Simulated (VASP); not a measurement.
Input of a VASP 6.6.1 run:

Contents of INCAR:

```
  ALGO = Normal
  EDIFF = 1E-6
  ENCUT = 520
  GGA = PE
  ISIF = 2
  ISMEAR = -1
  ISPIN = 2
  LASPH = T
  LCHARG = F
  LMAXMIX = 6
  LORBIT = 11
  LREAL = F
  LWAVE = F
  MAGMOM = 8.65
  NBANDS = 19
  NELM = 150
  NUPDOWN = 8.65
  PREC = Accurate
  SIGMA = 0.05
```

The input KPOINTS:

```
k-points
0
Gamma
  11 11 11
```

Contents of POSCAR:

```
Gd
1.0
    0.0000000000      2.5858190855      2.5858190855
    2.5858190855      0.0000000000      2.5858190855
    2.5858190855      2.5858190855      0.0000000000
Gd
1
Direct
    0.0000000000      0.0000000000      0.0000000000
```

Potentials or basis: VASP PAW PBE potentials, release 64 (Gd).

The run is started by

```sh
$ cat potpaw_PBE.64/Gd/POTCAR > POTCAR
$ mpirun -np 1 vasp_std > vasp.out
```

Problem. What does it give for the pressure?

Solution. 1.1 GPa.

Caveat: the total moment is fixed, so each spin has its own Fermi level and the state may be an excited one. The state reached can hang on the start; a lower one may exist.

The PBE single point behind this needed 68 s (wall time) on one MPI rank of AMD EPYC 9R45 (Zen 5). The host was shared with other jobs, which can slow a run.
